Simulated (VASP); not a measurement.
# CuPd (Cmmm) in VASP: single point with LDA

Aim: the single point of CuPd with LDA.

Everything below comes from runs of VASP 6.6.1. Logs are shortened: lines on timing, memory, paths and dates and some standing lists are left out, and cuts for length are marked.

### 1 The cell of the first run

The structure is orthorhombic, space group Cmmm (No. 65). The conventional cell has a = 3.035 Å, b = 4.394 Å, c = 4.188 Å, α = 90.00°, β = 90.00°, γ = 90.00°. Cu (site symmetry mmm) has 8 Pd at 2.59 to 3.04 Å and 6 Cu at 2.67 to 3.03 Å within 3.4 Å. Pd (site symmetry mmm) has 8 Cu at 2.59 to 3.04 Å and 6 Pd at 2.67 to 3.03 Å within 3.4 Å.

### 2 Single point, LDA

INCAR reads:

```
SYSTEM = CuPd
PREC = Accurate
ENCUT = 600
EDIFF = 1E-6
ISMEAR = 0
SIGMA = 0.1
LREAL = .False.
LASPH = .True.
NELM = 120
ALGO = Normal
ISIF = 2
LWAVE = .False.
LCHARG = .False.
NBANDS = 18
GGA_COMPAT = .False.
```

KPOINTS reads:

```
Automatic mesh
0
Gamma
  8 8 4
  0 0 0
```

POSCAR reads:

```
CuPd
1.0
    1.5173270000     -2.1969700000      0.0000000000
    1.5173270000      2.1969700000      0.0000000000
    0.0000000000      0.0000000000      4.1879990000
Cu Pd
1 1
Direct
    0.0000000000      0.0000000000      0.0000000000
    0.5000000000      0.5000000000      0.5000000000
```

Potentials or basis: VASP PAW LDA potentials, release 64 (Cu, Pd).

The run is started by

```
$ cat potpaw_LDA.64/Cu/POTCAR potpaw_LDA.64/Pd/POTCAR > POTCAR
$ mpirun -np 1 vasp_std > vasp.out
```

OUTCAR:

```text
SYSTEM = CuPd
   PREC = Accurate
   ENCUT = 600
   EDIFF = 1E-6
   ISMEAR = 0
   LREAL = .False.
   LASPH = .True.
   NELM = 120
   ISIF = 2

 ion  position               nearest neighbor table
   1  0.000  0.000  0.000-   2 2.59   2 2.59   2 2.59   2 2.59   2 3.04   2 3.04   2 3.04   2 3.04

   2  0.500  0.500  0.500-   1 2.59   1 2.59   1 2.59   1 2.59   1 3.04   1 3.04   1 3.04   1 3.04

  LATTYP: Found a base centered orthorhombic cell.
 ALAT       =     3.0346540000
 B/A-ratio  =     1.4479212457
 C/A-ratio  =     1.3800581549

  Lattice vectors:

 A1 = (   1.5173270000,  -2.1969700000,   0.0000000000)
 A2 = (   1.5173270000,   2.1969700000,   0.0000000000)
 A3 = (   0.0000000000,   0.0000000000,   4.1879990000)

Analysis of symmetry for initial positions (statically):
=====================================================================
 Subroutine PRICEL returns:
 Original cell was already a primitive cell.

 Routine SETGRP: Setting up the symmetry group for a
 base centered orthorhombic supercell.

 Subroutine GETGRP returns: Found  8 space group operations
 (whereof  8 operations were pure point group operations)
 out of a pool of  8 trial point group operations.

The static configuration has the point symmetry D_2h.

Analysis of symmetry for dynamics (positions and initial velocities):
=====================================================================
 Subroutine PRICEL returns:
 Original cell was already a primitive cell.

 Routine SETGRP: Setting up the symmetry group for a
 base centered orthorhombic supercell.

 Subroutine GETGRP returns: Found  8 space group operations
 (whereof  8 operations were pure point group operations)
 out of a pool of  8 trial point group operations.

The dynamic configuration has the point symmetry D_2h.

 Subroutine INISYM returns: Found  8 space group operations
 (whereof  8 operations are pure point group operations),
 and found     1 'primitive' translations

----------------------------------------------------------------------------------------

                                     Primitive cell

  volume of cell :      27.9216

  direct lattice vectors                    reciprocal lattice vectors
     1.517327000 -2.196970000  0.000000000     0.329526859 -0.227586176  0.000000000
     1.517327000  2.196970000  0.000000000     0.329526859  0.227586176  0.000000000
     0.000000000  0.000000000  4.187999000     0.000000000  0.000000000  0.238777516

  length of vectors
     2.670010937  2.670010937  4.187999000     0.400478986  0.400478986  0.238777516

  position of ions in fractional coordinates (direct lattice)
     0.000000000  0.000000000  0.000000000
     0.500000000  0.500000000  0.500000000

  ion indices of the primitive-cell ions
   primitive index   ion index
                 1           1
                 2           2

----------------------------------------------------------------------------------------

 KPOINTS: Automatic mesh

Automatic generation of k-mesh.
 Grid dimensions read from file:
 generate k-points for:    8    8    4

 Generating k-lattice:

  Cartesian coordinates                     Fractional coordinates (reciprocal lattice)
     0.041190857 -0.028448272  0.000000000     0.125000000  0.000000000  0.000000000
     0.041190857  0.028448272  0.000000000     0.000000000  0.125000000  0.000000000
     0.000000000  0.000000000  0.059694379     0.000000000  0.000000000  0.250000000

  Length of vectors
     0.050059873  0.050059873  0.059694379

  Shift w.r.t. Gamma in fractional coordinates (k-lattice)
     0.000000000  0.000000000  0.000000000

 Subroutine IBZKPT returns following result:
 ===========================================

 Found     63 irreducible k-points:

 Following reciprocal coordinates:
            Coordinates               Weight
  0.000000  0.000000  0.000000      1.000000
  0.125000  0.000000  0.000000      4.000000
  0.250000  0.000000  0.000000      4.000000
  0.375000  0.000000  0.000000      4.000000
  0.500000  0.000000  0.000000      2.000000
  0.125000  0.125000  0.000000      2.000000
[... 16 lines left out ...]
  0.125000  0.000000  0.250000      8.000000
  0.250000  0.000000  0.250000      8.000000
 [... further k-points ...]
   k-points           NKPTS =     63   k-points in BZ     NKDIM =     63   number of bands    NBANDS=     18
   number of dos      NEDOS =    301   number of ions     NIONS =      2
   total plane-waves  NPLWV =  20736
   dimension x,y,z NGX =    24 NGY =   24 NGZ =   36
   dimension x,y,z NGXF=    48 NGYF=   48 NGZF=   72
   ions per type =               1   1
   NGX,Y,Z   is equivalent  to a cutoff of  14.94, 14.94, 14.29 a.u.
   NGXF,Y,Z  is equivalent  to a cutoff of  29.89, 29.89, 28.58 a.u.
 SYSTEM =  CuPd
   PREC   = accura    normal or accurate (medium, high low for compatibility)
   ISTART =      0    job   : 0-new  1-cont  2-samecut
   ICHARG =      2    charge: 1-file 2-atom 10-const
   ISPIN  =      1    spin polarized calculation?
   LNONCOLLINEAR =      F non collinear calculations
   LSORBIT =      F    spin-orbit coupling
   LASPH  =      T    aspherical Exc in radial PAW
   ENCUT  =  600.0 eV  44.10 Ry    6.64 a.u.   5.33  5.33  8.36*2*pi/ulx,y,z
   NELM   =    120;   NELMIN=  2; NELMDL= -5     # of ELM steps
   EDIFF  = 0.1E-05   stopping-criterion for ELM
   LREAL  =      F    real-space projection
   EDIFFG = 0.1E-04   stopping-criterion for IOM
   NSW    =      0    number of steps for IOM
   IBRION =     -1    ionic relax: 0-MD 1-quasi-New 2-CG
   NFREE  =      0    steps in history (QN), initial steepest desc. (CG)
   ISIF   =      2    stress and relaxation
   ISYM   =      2    0-nonsym 1-usesym 2-fastsym
   POTIM  = 0.5000    time-step for ionic-motion
   TEBEG  =    0.0;   TEEND  =   0.0 temperature during run
   PSTRESS=    0.0 pullay stress
   NELECT =      21.0000    total number of electrons
   NUPDOWN=      -1.0000    fix difference up-down
   EMIN   =  10.00;   EMAX   =-10.00  energy-range for DOS
   EFERMI =   0.00;   METHOD = LEGACY
   ISMEAR =     0;   SIGMA  =   0.10  broadening in eV -4-tet -1-fermi 0-gaus
   EFERMI_NEDOS =   21; number of points for ismear=-14 and -15
   IALGO  =     38    algorithm
   IMIX   =      4    mixing-type and parameters
     AMIX     =   0.40;   BMIX     =  1.00
     AMIX_MAG =   1.60;   BMIX_MAG =  1.00
  volume/ion in A,a.u.               =      13.96        94.21
  Fermi-wavevector in a.u.,A,eV,Ry     =   1.488794  2.813413 30.157420  2.216508
  Thomas-Fermi vector in A             =   2.601784
   LORBIT       =      0    0 simple, 1 ext, 2 COOP (PROOUT), +10 PAW based schemes
   GGA     = CA    functional components
   LHFCALC =     F    Hartree Fock is set to
   AEXX    =    0.0000 exact exchange contribution
   IVDW    =     0    specifies the selected vdW correction
   LEPSILON=     F    determine dielectric tensor
   LRPA    =     F    only Hartree local field effects (RPA)
 non-spin polarized calculation
 Gauss-broadening in eV      SIGMA  =   0.10
  energy-cutoff  :      600.00
  volume of cell :       27.92
 maximum number of plane-waves:       946
 NGX is ok and might be reduce to    24

 number of electron      21.0000013 magnetization

 Free energy of the ion-electron system (eV)
  ---------------------------------------------------
  ext. energy  EPLUGINS =         0.00000000
  ---------------------------------------------------
  free energy    TOTEN  =       -11.10610735 eV

  energy without entropy =      -11.10006797  energy(sigma->0) =      -11.10308766

 E-fermi :   7.7478     XC(G=0): -13.0117

 val. band max:        7.7412850652   @ k =  -0.3750   0.1250   0.2500
 cond. band min:       7.7755626076   @ k =  -0.2500   0.2500   0.5000
 fundamental gap:      0.0342775424
 Fermi energy:         7.7477739732

 k-point     1 :       0.0000    0.0000    0.0000
  band No.  band energies     occupation
      1       0.0296      2.00000
      2       2.9641      2.00000
      3       4.1032      2.00000
      4       4.9986      2.00000
      5       5.1852      2.00000
      6       5.4084      2.00000
[... 10 lines left out ...]
     17      28.9242      0.00000
     18      29.2604      0.00000

 k-point     2 :       0.1250    0.0000    0.0000
  band No.  band energies     occupation
      1       0.4461      2.00000
      2       3.2389      2.00000
      3       4.1745      2.00000
      4       4.9575      2.00000
      5       5.1917      2.00000
      6       5.5168      2.00000
[... 10 lines left out ...]
     17      27.8686      0.00000
     18      29.9024      0.00000

 k-point     3 :       0.2500    0.0000    0.0000
  band No.  band energies     occupation
      1       1.5834      2.00000
      2       3.6790      2.00000
      3       4.4160      2.00000
      4       4.6922      2.00000
      5       5.0818      2.00000
      6       5.3577      2.00000
[... 10 lines left out ...]
     17      25.6105      0.00000
     18      27.6961      0.00000

 k-point     4 :       0.3750    0.0000    0.0000
  band No.  band energies     occupation
      1       2.9175      2.00000
      2       3.7937      2.00000
      3       4.1718      2.00000
      4       4.7852      2.00000
      5       5.0749      2.00000
      6       5.0933      2.00000
[... 375 lines left out ...]
      4       5.2267      2.00000
      5       5.3017      2.00000
      6       5.3087      2.00000
[... 10 lines left out ...]
     17      27.6643      0.00000
     18      28.4234      0.00000

 k-point    23 :       0.1250    0.0000    0.2500
  band No.  band energies     occupation
      1       1.0209      2.00000
      2       3.2524      2.00000
      3       4.2590      2.00000
      4       5.0078      2.00000
      5       5.2509      2.00000
      6       5.6255      2.00000
[... 10 lines left out ...]
     17      27.7891      0.00000
     18      29.2381      0.00000

 k-point    24 :       0.2500    0.0000    0.2500
  band No.  band energies     occupation
      1       1.9932      2.00000
      2       3.6027      2.00000
      3       4.4548      2.00000
      4       4.8506      2.00000
      5       4.9666      2.00000
      6       5.3306      2.00000
[... 10 lines left out ...]
     17      26.4789      0.00000
     18      28.9074      0.00000

 [... further k-points ...]

------------------------ aborting loop because EDIFF is reached ----------------------------------------

  FORCE on cell =-STRESS in cart. coord.  units (eV):
  Direction    XX          YY          ZZ          XY          YZ          ZX
  --------------------------------------------------------------------------------------
  -------------------------------------------------------------------------------------
  Total       -2.4053351     -2.0880771     -2.3300308      0.0000000      0.0000000      0.0000000
  in kB     -138.0213558   -119.8166653   -133.7002951      0.0000000      0.0000000      0.0000000
  external PRESSURE =    -130.5127720 kB  Pullay stress =       0.0000000 kB

 VOLUME and BASIS-vectors are now :
 -----------------------------------------------------------------------------
  energy-cutoff  :      600.00
  volume of cell :       27.92
      direct lattice vectors                 reciprocal lattice vectors
     1.517327000 -2.196970000  0.000000000     0.329526859 -0.227586176  0.000000000
     1.517327000  2.196970000  0.000000000     0.329526859  0.227586176  0.000000000
     0.000000000  0.000000000  4.187999000     0.000000000  0.000000000  0.238777516

 POSITION                                       TOTAL-FORCE (eV/Angst)
 -----------------------------------------------------------------------------------
      0.00000      0.00000      0.00000        -0.000000      0.000000      0.000000
      1.51733      0.00000      2.09400         0.000000      0.000000      0.000000
 -----------------------------------------------------------------------------------
    total drift:                                0.000000     -0.000000     -0.000000

  FREE ENERGIE OF THE ION-ELECTRON SYSTEM (eV)
  ---------------------------------------------------
  free  energy   TOTEN  =       -11.1061073466 eV

  energy  without entropy=      -11.1000679685  energy(sigma->0) =      -11.10308766
```

Wall time 48 s (1 thread of Intel Xeon 8481C, shared host); peak memory 0.17 GiB.

Results:

```
Free energy            : -11.1061 eV
Pressure               : -13.1 GPa
Band gap on the k mesh : zero (an odd number of electrons rules out a gap without spin polarisation)
```

Stress tensor (GPa, compression positive):
```
-13.80   0.00   0.00
  0.00 -11.98   0.00
  0.00   0.00 -13.37
```

Levels at points of the mesh, in eV from the Fermi level:
| k point | band 7 | band 8 | band 9 | band 10 | band 11 | band 12 | band 13 | band 14 |
| --- | --- | --- | --- | --- | --- | --- | --- | --- |
| (0.00, 0.00, 0.00) | -1.56 | -1.55 | -1.00 | -0.68 | -0.04 | 1.04 | 6.69 | 15.42 |
| (0.50, 0.00, 0.00) | -1.71 | -1.43 | -1.08 | -0.35 | 0.77 | 2.81 | 9.16 | 9.83 |
| (0.50, 0.50, 0.00) | -1.05 | -0.46 | -0.35 | 0.31 | 0.56 | 5.57 | 8.29 | 8.38 |
| (0.00, 0.00, 0.50) | -1.82 | -1.76 | -1.56 | -1.31 | -1.28 | -0.72 | 13.91 | 16.32 |
| (0.50, 0.00, 0.50) | -1.01 | -0.67 | -0.57 | 0.30 | 0.30 | 1.10 | 5.40 | 6.96 |
| (0.50, 0.50, 0.50) | -1.87 | -1.40 | -1.12 | 0.54 | 4.46 | 4.63 | 4.73 | 7.75 |

Caveat: the k points lie up to 0.38 Å⁻¹ apart, too coarse for converged energies and pressures of a metal.

The gap in the log of VASP goes by the Fermi energy; the results here count the filled bands.